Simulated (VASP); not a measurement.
# P (Cmce) in VASP: a series of runs

The runs below take P through relaxation of volume and atoms at fixed shape, single point, with PBE+D3(BJ).

Program: VASP 6.6.1. These are calculated values, not measurements. Logs are shortened: lines on timing, memory, paths and dates and some standing lists are left out, and cuts for length are marked.

## (1) The cell of the first run

It takes space group Cmce (No. 64, orthorhombic). Conventional cell: a = 3.316 Å, b = 10.484 Å, c = 4.379 Å, α = 90.00°, β = 90.00°, γ = 90.00°. P (site symmetry m) has 3 P at 2.22 to 2.24 Å within 2.9 Å.

## (2) Relaxation of volume and atoms at fixed shape, PBE+D3(BJ)

Input file INCAR:

```
PREC = Accurate
ENCUT = 500
EDIFF = 1E-7
ISMEAR = 0
SIGMA = 0.01
LREAL = False
LASPH = True
NELM = 120
ALGO = Normal
ISIF = 8
LWAVE = False
LCHARG = False
GGA = PE
IVDW = 12
IBRION = 2
NSW = 80
EDIFFG = -0.01
GGA_COMPAT = False
NELMIN = 4
```

Input file KPOINTS:

```
Automatic mesh
0
Gamma
  5 5 4
```

Input file POSCAR:

```
P
1.0
    1.6582000000     -5.2420000000      0.0000000000
    1.6582000000      5.2420000000      0.0000000000
    0.0000000000      0.0000000000      4.3793000000
P
4
Direct
    0.8983800000      0.1016200000      0.0806800000
    0.6016200000      0.3983800000      0.5806800000
    0.1016200000      0.8983800000      0.9193200000
    0.3983800000      0.6016200000      0.4193200000
```

Potentials or basis: VASP PAW PBE potentials, release 64 (P).

Command:

```console
> cat potpaw_PBE.64/P/POTCAR > POTCAR
> mpirun -np 1 vasp_std > vasp.out
```

OUTCAR:

```text
PREC = Accurate
   ENCUT = 500
   EDIFF = 1E-7
   ISMEAR = 0
   LREAL = False
   LASPH = True
   NELM = 120
   ISIF = 8
   GGA = PE
   IVDW = 12
   IBRION = 2
   NSW = 80
   EDIFFG = -0.01
   NELMIN = 4
 IVDW          = 12

 ion  position               nearest neighbor table
   1  0.898  0.102  0.081-   4 2.22   4 2.22   3 2.24
   2  0.602  0.398  0.581-   3 2.22   3 2.22   4 2.24
   3  0.102  0.898  0.919-   2 2.22   2 2.22   1 2.24
   4  0.398  0.602  0.419-   1 2.22   1 2.22   2 2.24

  LATTYP: Found a base centered orthorhombic cell.
 ALAT       =     3.3164000000
 B/A-ratio  =     3.1612591967
 C/A-ratio  =     1.3204981305

  Lattice vectors:

 A1 = (   1.6582000000,  -5.2420000000,   0.0000000000)
 A2 = (   1.6582000000,   5.2420000000,   0.0000000000)
 A3 = (   0.0000000000,   0.0000000000,   4.3793000000)

Analysis of symmetry for initial positions (statically):
=====================================================================
 Subroutine PRICEL returns:
 Original cell was already a primitive cell.

 Routine SETGRP: Setting up the symmetry group for a
 base centered orthorhombic supercell.

 Subroutine GETGRP returns: Found  8 space group operations
 (whereof  4 operations were pure point group operations)
 out of a pool of  8 trial point group operations.

The static configuration has the point symmetry C_2h.
 The point group associated with its full space group is D_2h.

Analysis of symmetry for dynamics (positions and initial velocities):
=====================================================================
 Subroutine PRICEL returns:
 Original cell was already a primitive cell.

 Routine SETGRP: Setting up the symmetry group for a
 base centered orthorhombic supercell.

 Subroutine GETGRP returns: Found  8 space group operations
 (whereof  4 operations were pure point group operations)
 out of a pool of  8 trial point group operations.

The dynamic configuration has the point symmetry C_2h.
 The point group associated with its full space group is D_2h.

 Subroutine INISYM returns: Found  8 space group operations
 (whereof  4 operations are pure point group operations),
 and found     1 'primitive' translations

----------------------------------------------------------------------------------------

                                     Primitive cell

  volume of cell :      76.1322

  direct lattice vectors                    reciprocal lattice vectors
     1.658200000 -5.242000000  0.000000000     0.301531781 -0.095383441  0.000000000
     1.658200000  5.242000000  0.000000000     0.301531781  0.095383441  0.000000000
     0.000000000  0.000000000  4.379300000     0.000000000  0.000000000  0.228346996

  length of vectors
     5.498017028  5.498017028  4.379300000     0.316258464  0.316258464  0.228346996

  position of ions in fractional coordinates (direct lattice)
[... 91 lines left out ...]
   POTIM  = 0.5000    time-step for ionic-motion
   TEBEG  =    0.0;   TEEND  =   0.0 temperature during run
   PSTRESS=    0.0 pullay stress
   NELECT =      20.0000    total number of electrons
   NUPDOWN=      -1.0000    fix difference up-down
   EMIN   =  10.00;   EMAX   =-10.00  energy-range for DOS
   EFERMI =   0.00;   METHOD = LEGACY
   ISMEAR =     0;   SIGMA  =   0.01  broadening in eV -4-tet -1-fermi 0-gaus
   EFERMI_NEDOS =   21; number of points for ismear=-14 and -15
   IALGO  =     38    algorithm
   IMIX   =      4    mixing-type and parameters
     AMIX     =   0.40;   BMIX     =  1.00
     AMIX_MAG =   1.60;   BMIX_MAG =  1.00
  volume/ion in A,a.u.               =      19.03       128.44
  Fermi-wavevector in a.u.,A,eV,Ry     =   1.048484  1.981348 14.957149  1.099319
  Thomas-Fermi vector in A             =   2.183408
   LORBIT       =      0    0 simple, 1 ext, 2 COOP (PROOUT), +10 PAW based schemes
   GGA     = PE    functional components
   LHFCALC =     F    Hartree Fock is set to
   AEXX    =    0.0000 exact exchange contribution
   IVDW    =    12    specifies the selected vdW correction
   LEPSILON=     F    determine dielectric tensor
   LRPA    =     F    only Hartree local field effects (RPA)
 conjugate gradient relaxation of ions
 non-spin polarized calculation
 Gauss-broadening in eV      SIGMA  =   0.01
  energy-cutoff  :      500.00
  volume of cell :       76.13
 maximum number of plane-waves:      1949
   NGX = 21   NGY = 21   NGZ = 15

--------------------------------------- Ionic step        1  -------------------------------------------

 number of electron      20.0000000 magnetization

 Free energy of the ion-electron system (eV)
  ---------------------------------------------------
  ext. energy  EPLUGINS =         0.00000000
  ---------------------------------------------------
  free energy    TOTEN  =       -21.44069738 eV

  energy without entropy =      -21.44069738  energy(sigma->0) =      -21.44069738

------------------------ aborting loop because EDIFF is reached ----------------------------------------

 Edisp (eV)   -1.46854

 E8    (eV) :    -0.5562
[... 117 lines left out ...]
--------------------------------------- Ionic step        4  -------------------------------------------

 number of electron      19.9999996 magnetization

 E-fermi :   7.1140     XC(G=0):  -9.9842

 val. band max:        7.0614207610   @ k =  -0.4000   0.4000   0.0000
 cond. band min:       7.1850569793   @ k =  -0.4000   0.4000   0.0000
 fundamental gap:      0.1236362184
 Fermi energy:         7.1140468621

 k-point     1 :       0.0000    0.0000    0.0000
  band No.  band energies     occupation
      1      -9.0738      2.00000
      2      -5.9477      2.00000
      3      -2.6377      2.00000
      4      -0.2094      2.00000
      5       1.8317      2.00000
      6       2.3233      2.00000
      7       2.9306      2.00000
      8       3.9710      2.00000
      9       4.4179      2.00000
     10       5.4776      2.00000
     11       7.6550      0.00000
     12       8.1346      0.00000
     13       8.9157      0.00000
     14      10.0575      0.00000
[... 558 lines left out ...]
--------------------------------------- Ionic step        8  -------------------------------------------

 number of electron      19.9999995 magnetization

 Free energy of the ion-electron system (eV)
  ---------------------------------------------------
  ext. energy  EPLUGINS =         0.00000000
  ---------------------------------------------------
  free energy    TOTEN  =       -21.39935715 eV

  energy without entropy =      -21.39935553  energy(sigma->0) =      -21.39935634

 E-fermi :   7.1837     XC(G=0): -10.0257

 val. band max:        7.1614908364   @ k =  -0.4000   0.4000   0.0000
 cond. band min:       7.2059433954   @ k =  -0.4000   0.4000   0.0000
 fundamental gap:      0.0444525589
 Fermi energy:         7.1837160553

 k-point     1 :       0.0000    0.0000    0.0000
  band No.  band energies     occupation
      1      -8.9898      2.00000
      2      -5.8686      2.00000
      3      -2.5079      2.00000
      4      -0.1630      2.00000
      5       1.8938      2.00000
      6       2.4004      2.00000
      7       3.0746      2.00000
      8       4.0098      2.00000
      9       4.5262      2.00000
     10       5.5261      2.00000
     11       7.7080      0.00000
     12       8.2768      0.00000
     13       9.0338      0.00000
     14      10.2017      0.00000
[... 426 lines left out ...]
  FREE ENERGIE OF THE ION-ELECTRON SYSTEM (eV)
  ---------------------------------------------------
  free  energy   TOTEN  =       -22.9225127553 eV

  energy  without entropy=      -22.9225111395  energy(sigma->0) =      -22.92251195

 reached required accuracy - stopping structural energy minimisation
```

OSZICAR:

```text
N       E                     dE             d eps       ncg     rms          rms(c)
DAV:   1     0.643429412284E+02    0.64343E+02   -0.83853E+03   756   0.118E+03
DAV:   2    -0.171385434060E+02   -0.81481E+02   -0.79399E+02   974   0.177E+02
DAV:   3    -0.215340241880E+02   -0.43955E+01   -0.43735E+01  1034   0.432E+01
[... 68 lines left out ...]
       N       E                     dE             d eps       ncg     rms          rms(c)
DAV:   1    -0.213993523600E+02    0.98173E-04   -0.85233E-04   840   0.175E-01    0.197E-02
DAV:   2    -0.213993574617E+02   -0.51016E-05   -0.51479E-05   984   0.500E-02    0.423E-03
DAV:   3    -0.213993571866E+02    0.27503E-06   -0.88819E-07   906   0.782E-03    0.236E-03
DAV:   4    -0.213993571501E+02    0.36533E-07   -0.44801E-07   900   0.432E-03
   8 F= -.22922513E+02 E0= -.22922512E+02  d E =-.135435E-03
```

CONTCAR:

```text
P
   1.00000000000000
     1.6390139803647881   -5.1813480189797483    0.0000000000000000
     1.6390139803647881    5.1813480189797483    0.0000000000000000
     0.0000000000000000    0.0000000000000000    4.3286297938798191
  P
     4
Direct
     0.8966097154295253    0.1033902845704748    0.0776445215886022
     0.6033902845704747    0.3966097154295252    0.5776445215886021
     0.1033902845704748    0.8966097154295253    0.9223554784113979
     0.3966097154295252    0.6033902845704747    0.4223554784113977

  0.00000000E+00  0.00000000E+00  0.00000000E+00
  0.00000000E+00  0.00000000E+00  0.00000000E+00
  0.00000000E+00  0.00000000E+00  0.00000000E+00
  0.00000000E+00  0.00000000E+00  0.00000000E+00
```

Run time: 1.9 min. Hardware: 1 thread of Intel Xeon 8481C, shared host; peak memory 0.22 GiB.

Results:

```
Free energy                           : -22.9225 eV
Relaxed volume                        : 18.38 Å³/atom
Relaxed cell                          : a = 5.434 Å, b = 5.434 Å, c = 4.329 Å, α = 90.00°, β = 90.00°, γ = 144.89°
Space group after relaxing (to 0.1 Å) : Cmce (No. 64)
Energy gained by relaxing             : 3.3 meV/atom
Ionic steps                           : 8
Pressure after relaxing               : 0.0 GPa
Band gap on the k mesh                : 0.04 eV
Dispersion energy per atom            : -0.381 eV
```

Stress tensor (GPa, compression positive):
```
 2.25  0.00  0.00
 0.00 -0.99  0.00
 0.00  0.00 -1.30
```

Step by step:
| step | energy change (eV) | largest force (eV/Å) | pressure (GPa) | volume (Å³) |
| --- | --- | --- | --- | --- |
| 1 | 0.0000 | 0.0597 | -1.25 | 76.13 |
| 2 | -0.0064 | 0.1924 | 0.28 | 74.51 |
| 3 | -0.0064 | 0.1859 | 0.21 | 74.59 |
| 4 | -0.0116 | 0.0939 | 0.11 | 74.02 |
| 5 | -0.0131 | 0.0403 | 0.02 | 73.48 |
| 6 | -0.0131 | 0.0397 | 0.02 | 73.50 |
| 7 | -0.0133 | 0.0124 | -0.03 | 73.53 |
| 8 | -0.0133 | 0.0007 | -0.01 | 73.52 |

Final structure:
```
CELL_PARAMETERS angstrom
1.63901 -5.18135 0.00000
1.63901 5.18135 0.00000
0.00000 0.00000 4.32863
ATOMIC_POSITIONS crystal
P 0.89661 0.10339 0.07764
P 0.60339 0.39661 0.57764
P 0.10339 0.89661 0.92236
P 0.39661 0.60339 0.42236
```

A k mesh can miss the band edges.

## (3) Single point, PBE+D3(BJ)

This run uses another cell than the first one, of 18.23 Å³/atom.

Input file INCAR:

```
  ALGO = Normal
  EDIFF = 1E-6
  ENCUT = 500
  GGA = PE
  GGA_COMPAT = F
  ISIF = 2
  ISMEAR = 0
  IVDW = 12
  LASPH = T
  LCHARG = F
  LREAL = F
  LWAVE = F
  NBANDS = 18
  NELM = 120
  PREC = Accurate
  SIGMA = 0.01
```

Input file KPOINTS:

```
k-points
0
Gamma
  5 5 4
```

Input file POSCAR:

```
P
1.0
    1.6346634508     -5.1675948673      0.0000000000
    1.6346634508      5.1675948673      0.0000000000
    0.0000000000      0.0000000000      4.3171400615
P
4
Direct
    0.8954331063      0.1045668937      0.0767269226
    0.6045668937      0.3954331063      0.5767269226
    0.1045668937      0.8954331063      0.9232730774
    0.3954331063      0.6045668937      0.4232730774
```

Potentials or basis: VASP PAW PBE potentials, release 64 (P).

Command:

```console
> cat potpaw_PBE.64/P/POTCAR > POTCAR
> mpirun -np 1 vasp_std > vasp.out
```

It took 20 s on 1 thread of Intel Xeon 8481C, shared host; peak memory 0.22 GiB.

The run converged. Its results:

| Item | Value |
| --- | --- |
| Free energy | -22.9218 eV |
| Pressure | -0.4 GPa |
| Largest force | 0.058 eV/Å |
| Band gap on the k mesh | 0.01 eV (least direct gap 0.07 eV) |
| Dispersion energy per atom | -0.384 eV |

Forces in eV/Å, atoms in the order of the input:
```
P    0.000 -0.039  0.043
P    0.000  0.039  0.043
P    0.000  0.039 -0.043
P    0.000 -0.039 -0.043
```

Stress tensor (GPa, compression positive):
```
 2.09  0.00  0.00
 0.00 -1.01  0.00
 0.00  0.00 -2.21
```

Levels at points of the mesh, in eV from the valence-band top:
| k point | band 6 | band 7 | band 8 | band 9 | band 10 | band 11 | band 12 | band 13 | band 14 | band 15 |
| --- | --- | --- | --- | --- | --- | --- | --- | --- | --- | --- |
| (0.00, 0.00, 0.00) | -4.73 | -3.97 | -3.16 | -2.59 | -1.63 | 0.53 | 1.23 | 1.94 | 3.18 | 5.26 |
| (0.00, 0.00, 0.50) | -5.19 | -3.10 | -3.10 | -1.23 | -1.23 | 1.50 | 1.50 | 2.45 | 2.45 | 4.83 |
